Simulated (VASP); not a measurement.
# Mg3SiN (Pm-3m) in VASP: single point with PBE

Aim: the single point of Mg3SiN with PBE.

Program: VASP 6.6.1. These are calculated values, not measurements. Logs are shortened: lines on timing, memory, paths and dates and some standing lists are left out, and cuts for length are marked.

## 1. The cell of the first run

The structure is cubic, space group Pm-3m (No. 221). The conventional cell has a = 4.251 Å, b = 4.251 Å, c = 4.251 Å, α = 90.00°, β = 90.00°, γ = 90.00°. Mg (site symmetry 4/mmm) has 2 N at 2.13 Å within 2.8 Å. Within 4.0 Å of Si (site symmetry m-3m) lie 12 Mg at 3.01 Å and 8 N at 3.68 Å. N (site symmetry m-3m) has 6 Mg at 2.13 Å within 2.8 Å.

## 2. Single point, PBE

POSCAR reads:

```
Mg3SiN
1.0
    4.2510136713      0.0000000000      0.0000000000
    0.0000000000      4.2510136713      0.0000000000
    0.0000000000      0.0000000000      4.2510136713
Mg Si N
3 1 1
Direct
    0.5000000000      0.0000000000      0.5000000000
    0.5000000000      0.5000000000      0.0000000000
    0.0000000000      0.5000000000      0.5000000000
    0.0000000000      0.0000000000      0.0000000000
    0.5000000000      0.5000000000      0.5000000000
```

INCAR.step1 reads:

```
SYSTEM = Mg3SiN
PREC = Accurate
ENCUT = 520
EDIFF = 1E-6
ISMEAR = 0
SIGMA = 0.1
LREAL = .False.
LASPH = .True.
NELM = 120
ALGO = Normal
ISIF = 2
LWAVE = .False.
LCHARG = .True.
GGA = PE
NBANDS = 16
GGA_COMPAT = .False.
NEDOS = 2001
LORBIT = 11
```

KPOINTS.step1 reads:

```
regular mesh
0
Gamma
  10 10 10
  0 0 0
```

INCAR.step2 reads:

```
SYSTEM = Mg3SiN
PREC = Accurate
ENCUT = 520
EDIFF = 1E-6
ISMEAR = -5
SIGMA = 0.1
LREAL = .False.
LASPH = .True.
NELM = 120
ALGO = Normal
ISIF = 2
LWAVE = .False.
LCHARG = .False.
GGA = PE
LORBIT = 10
NBANDS = 16
NEDOS = 2001
ICHARG = 11
GGA_COMPAT = .False.
```

KPOINTS.step2 reads:

```
regular mesh
0
Gamma
  15 15 15
  0 0 0
```

Potentials or basis: VASP PAW PBE potentials, release 64 (Mg, Si, N).

The run is started by

```bash
$ cat potpaw_PBE.64/Mg/POTCAR potpaw_PBE.64/Si/POTCAR potpaw_PBE.64/N/POTCAR > POTCAR
$ cp INCAR.step1 INCAR
$ cp KPOINTS.step1 KPOINTS
$ mpirun -np 1 vasp_std > vasp.out
$ cp INCAR.step2 INCAR
$ cp KPOINTS.step2 KPOINTS
$ mpirun -np 1 vasp_std > vasp.out
```

OUTCAR:

```text
SYSTEM = Mg3SiN
   PREC = Accurate
   ENCUT = 520
   EDIFF = 1E-6
   ISMEAR = -5
   LREAL = .False.
   LASPH = .True.
   NELM = 120
   ISIF = 2
   GGA = PE
   LORBIT = 10
   ICHARG = 11

 ion  position               nearest neighbor table
   1  0.500  0.000  0.500-   5 2.13   5 2.13   4 3.01   2 3.01   2 3.01   4 3.01   2 3.01   3 3.01
                             3 3.01   2 3.01   3 3.01   4 3.01   4 3.01   3 3.01
   2  0.500  0.500  0.000-   5 2.13   5 2.13   4 3.01   1 3.01   1 3.01   3 3.01   3 3.01   1 3.01
                             4 3.01   1 3.01   3 3.01   4 3.01   3 3.01   4 3.01
   3  0.000  0.500  0.500-   5 2.13   5 2.13   4 3.01   1 3.01   2 3.01   4 3.01   1 3.01   4 3.01
                             4 3.01   1 3.01   2 3.01   2 3.01   2 3.01   1 3.01
   4  0.000  0.000  0.000-   1 3.01   2 3.01   3 3.01   1 3.01   3 3.01   2 3.01   3 3.01   3 3.01
                             1 3.01   2 3.01   1 3.01   2 3.01
   5  0.500  0.500  0.500-   1 2.13   2 2.13   3 2.13   2 2.13   1 2.13   3 2.13

  LATTYP: Found a simple cubic cell.
 ALAT       =     4.2510136713

  Lattice vectors:

 A1 = (   4.2510136713,   0.0000000000,   0.0000000000)
 A2 = (   0.0000000000,   4.2510136713,   0.0000000000)
 A3 = (   0.0000000000,   0.0000000000,   4.2510136713)

Analysis of symmetry for initial positions (statically):
=====================================================================
 Subroutine PRICEL returns:
 Original cell was already a primitive cell.

 Routine SETGRP: Setting up the symmetry group for a
 simple cubic supercell.

 Subroutine GETGRP returns: Found 48 space group operations
 (whereof 48 operations were pure point group operations)
 out of a pool of 48 trial point group operations.

The static configuration has the point symmetry O_h .

Analysis of symmetry for dynamics (positions and initial velocities):
=====================================================================
 Subroutine PRICEL returns:
 Original cell was already a primitive cell.

 Routine SETGRP: Setting up the symmetry group for a
 simple cubic supercell.

 Subroutine GETGRP returns: Found 48 space group operations
 (whereof 48 operations were pure point group operations)
 out of a pool of 48 trial point group operations.

The dynamic configuration has the point symmetry O_h .

 Subroutine INISYM returns: Found 48 space group operations
 (whereof 48 operations are pure point group operations),
 and found     1 'primitive' translations

----------------------------------------------------------------------------------------

                                     Primitive cell

  volume of cell :      76.8206

  direct lattice vectors                    reciprocal lattice vectors
     4.251013671  0.000000000  0.000000000     0.235238011  0.000000000  0.000000000
     0.000000000  4.251013671  0.000000000     0.000000000  0.235238011  0.000000000
     0.000000000  0.000000000  4.251013671     0.000000000  0.000000000  0.235238011

  length of vectors
     4.251013671  4.251013671  4.251013671     0.235238011  0.235238011  0.235238011

  position of ions in fractional coordinates (direct lattice)
     0.500000000  0.000000000  0.500000000
     0.500000000  0.500000000  0.000000000
     0.000000000  0.500000000  0.500000000
     0.000000000  0.000000000  0.000000000
     0.500000000  0.500000000  0.500000000

  ion indices of the primitive-cell ions
   primitive index   ion index
                 1           1
                 2           2
                 3           3
                 4           4
                 5           5

----------------------------------------------------------------------------------------

 KPOINTS: regular mesh

Automatic generation of k-mesh.
 Grid dimensions read from file:
 generate k-points for:   15   15   15

 Generating k-lattice:

  Cartesian coordinates                     Fractional coordinates (reciprocal lattice)
     0.015682534  0.000000000  0.000000000     0.066666667  0.000000000  0.000000000
     0.000000000  0.015682534  0.000000000     0.000000000  0.066666667  0.000000000
     0.000000000  0.000000000  0.015682534     0.000000000  0.000000000  0.066666667

  Length of vectors
     0.015682534  0.015682534  0.015682534

  Shift w.r.t. Gamma in fractional coordinates (k-lattice)
     0.000000000  0.000000000  0.000000000

 TETIRR: Found   1667 inequivalent tetrahedra from    20250

 Subroutine IBZKPT returns following result:
 ===========================================

 Found    120 irreducible k-points:

 Following reciprocal coordinates:
            Coordinates               Weight
  0.000000  0.000000  0.000000      1.000000
  0.066667  0.000000  0.000000      6.000000
  0.133333  0.000000  0.000000      6.000000
  0.200000  0.000000  0.000000      6.000000
  0.266667  0.000000  0.000000      6.000000
  0.333333  0.000000  0.000000      6.000000
[... 16 lines left out ...]
  0.266667  0.200000  0.000000     24.000000
  0.333333  0.200000  0.000000     24.000000
 [... further k-points ...]
   k-points           NKPTS =    120   k-points in BZ     NKDIM =    120   number of bands    NBANDS=     16
   number of dos      NEDOS =   2001   number of ions     NIONS =      5
   total plane-waves  NPLWV =  32768
   dimension x,y,z NGX =    32 NGY =   32 NGZ =   32
   dimension x,y,z NGXF=    64 NGYF=   64 NGZF=   64
   ions per type =               3   1   1
   NGX,Y,Z   is equivalent  to a cutoff of  12.51, 12.51, 12.51 a.u.
   NGXF,Y,Z  is equivalent  to a cutoff of  25.03, 25.03, 25.03 a.u.
 SYSTEM =  Mg3SiN
   PREC   = accura    normal or accurate (medium, high low for compatibility)
   ISTART =      0    job   : 0-new  1-cont  2-samecut
   ICHARG =     11    charge: 1-file 2-atom 10-const
   ISPIN  =      1    spin polarized calculation?
   LNONCOLLINEAR =      F non collinear calculations
   LSORBIT =      F    spin-orbit coupling
   LASPH  =      T    aspherical Exc in radial PAW
   ENCUT  =  520.0 eV  38.22 Ry    6.18 a.u.   7.90  7.90  7.90*2*pi/ulx,y,z
   NELM   =    120;   NELMIN=  2; NELMDL=  0     # of ELM steps
   EDIFF  = 0.1E-05   stopping-criterion for ELM
   LREAL  =      F    real-space projection
   EDIFFG = 0.1E-04   stopping-criterion for IOM
   NSW    =      0    number of steps for IOM
   IBRION =     -1    ionic relax: 0-MD 1-quasi-New 2-CG
   NFREE  =      0    steps in history (QN), initial steepest desc. (CG)
   ISIF   =      2    stress and relaxation
   ISYM   =      2    0-nonsym 1-usesym 2-fastsym
   POTIM  = 0.5000    time-step for ionic-motion
   TEBEG  =    0.0;   TEEND  =   0.0 temperature during run
   PSTRESS=    0.0 pullay stress
   NELECT =      15.0000    total number of electrons
   NUPDOWN=      -1.0000    fix difference up-down
   EMIN   =  10.00;   EMAX   =-10.00  energy-range for DOS
   EFERMI =   0.00;   METHOD = LEGACY
   ISMEAR =    -5;   SIGMA  =   0.10  broadening in eV -4-tet -1-fermi 0-gaus
   EFERMI_NEDOS =   21; number of points for ismear=-14 and -15
   IALGO  =     38    algorithm
   IMIX   =      4    mixing-type and parameters
     AMIX     =   0.40;   BMIX     =  1.00
     AMIX_MAG =   1.60;   BMIX_MAG =  1.00
  volume/ion in A,a.u.               =      15.36       103.68
  Fermi-wavevector in a.u.,A,eV,Ry     =   0.949758  1.794782 12.272991  0.902039
  Thomas-Fermi vector in A             =   2.078070
   LORBIT       =     10    0 simple, 1 ext, 2 COOP (PROOUT), +10 PAW based schemes
   GGA     = PE    functional components
   LHFCALC =     F    Hartree Fock is set to
   AEXX    =    0.0000 exact exchange contribution
   IVDW    =     0    specifies the selected vdW correction
   LEPSILON=     F    determine dielectric tensor
   LRPA    =     F    only Hartree local field effects (RPA)
 non-spin polarized calculation
 Fermi weights with tetrahedron method with Bloechl corrections
  energy-cutoff  :      520.00
  volume of cell :       76.82
 maximum number of plane-waves:      2103
 NGX is ok and might be reduce to    32

 number of electron      14.9999998 magnetization

 Free energy of the ion-electron system (eV)
  ---------------------------------------------------
  ext. energy  EPLUGINS =         0.00000000
  ---------------------------------------------------
  free energy    TOTEN  =       -20.03558083 eV

  energy without entropy =      -20.03558083  energy(sigma->0) =      -20.03558083

 E-fermi :   4.4699     XC(G=0):  -9.7732

 val. band max:        4.5206760944   @ k =   0.0667   0.0667   0.0667
 cond. band min:       4.4531184678   @ k =   0.2667   0.2667   0.0667
 fundamental gap:     -0.0675576266
 Fermi energy:         4.4699179629

 k-point     1 :       0.0000    0.0000    0.0000
  band No.  band energies     occupation
      1      -9.4241      2.00000
      2      -3.4778      2.00000
      3       1.0004      2.00000
      4       1.0004      2.00000
      5       1.0004      2.00000
      6       5.1115      0.00000
[... 8 lines left out ...]
     15      13.1148      0.00000
     16      13.1148      0.00000

 k-point     2 :       0.0667    0.0000    0.0000
  band No.  band energies     occupation
      1      -9.4153      2.00000
      2      -3.4782      2.00000
      3       0.9636      2.00000
      4       1.0165      2.00000
      5       1.0165      2.00000
      6       4.7241      0.19912
[... 8 lines left out ...]
     15      12.8433      0.00000
     16      13.3500      0.00000

 k-point     3 :       0.1333    0.0000    0.0000
  band No.  band energies     occupation
      1      -9.3903      2.00000
      2      -3.4806      2.00000
      3       0.8719      2.00000
      4       1.0631      2.00000
      5       1.0631      2.00000
      6       4.1143      2.06433
[... 8 lines left out ...]
     15      12.2438      0.00000
     16      13.7484      0.00000

 k-point     4 :       0.2000    0.0000    0.0000
  band No.  band energies     occupation
      1      -9.3528      2.00000
      2      -3.4883      2.00000
      3       0.7695      2.00000
      4       1.1357      2.00000
      5       1.1357      2.00000
      6       3.5012      2.00000
[... 8 lines left out ...]
     15      11.5613      0.00000
     16      13.5495      0.00000
[... 324 lines left out ...]
 k-point    22 :       0.2000    0.2000    0.0000
  band No.  band energies     occupation
      1      -9.2872      2.00000
      2      -3.4136      2.00000
      3       0.2643      2.00000
      4       1.2529      2.00000
      5       1.5080      2.00000
      6       2.7744      2.00000
[... 8 lines left out ...]
     15      12.1676      0.00000
     16      12.5757      0.00000

 k-point    23 :       0.2667    0.2000    0.0000
  band No.  band energies     occupation
      1      -9.2466      2.00000
      2      -3.3730      2.00000
      3       0.1093      2.00000
      4       1.3294      2.00000
      5       1.5743      2.00000
      6       2.3925      2.00000
[... 8 lines left out ...]
     15      11.7552      0.00000
     16      12.4570      0.00000

 k-point    24 :       0.3333    0.2000    0.0000
  band No.  band energies     occupation
      1      -9.2069      2.00000
      2      -3.3387      2.00000
      3       0.0252      2.00000
      4       1.4083      2.00000
      5       1.4339      2.00000
      6       2.2466      2.00000
[... 8 lines left out ...]
     15      11.3387      0.00000
     16      12.4707      0.00000

 [... further k-points ...]

------------------------ aborting loop because EDIFF is reached ----------------------------------------

  FORCE on cell =-STRESS in cart. coord.  units (eV):
  Direction    XX          YY          ZZ          XY          YZ          ZX
  --------------------------------------------------------------------------------------
  -------------------------------------------------------------------------------------
  Total       -0.0481230     -0.0481230     -0.0481230     -0.0000000      0.0000000      0.0000000
  in kB       -1.0036577     -1.0036577     -1.0036577     -0.0000000      0.0000000      0.0000000
  external PRESSURE =      -1.0036577 kB  Pullay stress =       0.0000000 kB

 VOLUME and BASIS-vectors are now :
 -----------------------------------------------------------------------------
  energy-cutoff  :      520.00
  volume of cell :       76.82
      direct lattice vectors                 reciprocal lattice vectors
     4.251013671  0.000000000  0.000000000     0.235238011  0.000000000  0.000000000
     0.000000000  4.251013671  0.000000000     0.000000000  0.235238011  0.000000000
     0.000000000  0.000000000  4.251013671     0.000000000  0.000000000  0.235238011

 POSITION                                       TOTAL-FORCE (eV/Angst)
 -----------------------------------------------------------------------------------
      2.12551      0.00000      2.12551         0.000000      0.000000      0.000000
      2.12551      2.12551      0.00000         0.000000      0.000000      0.000000
      0.00000      2.12551      2.12551         0.000000      0.000000      0.000000
      0.00000      0.00000      0.00000         0.000000      0.000000      0.000000
      2.12551      2.12551      2.12551         0.000000      0.000000      0.000000
 -----------------------------------------------------------------------------------
    total drift:                                0.000000      0.000000     -0.000000

  FREE ENERGIE OF THE ION-ELECTRON SYSTEM (eV)
  ---------------------------------------------------
  free  energy   TOTEN  =       -20.0355808349 eV

  energy  without entropy=      -20.0355808349  energy(sigma->0) =      -20.03558083

 total charge

# of ion       s       p       d       tot
------------------------------------------
    1        0.166   0.158   0.048   0.373
    2        0.166   0.158   0.048   0.373
    3        0.166   0.158   0.048   0.373
    4        0.798   0.832   0.000   1.630
    5        1.247   2.466   0.000   3.713
--------------------------------------------------
tot          2.543   3.773   0.145   6.461
```

Wall time 89 s (1 thread of Intel Xeon (Emerald Rapids), shared host); peak memory 0.29 GiB.

What came out:

```
Valence electrons inside the program's atomic spheres : Mg 0.37; Si 1.63; N 3.71
```
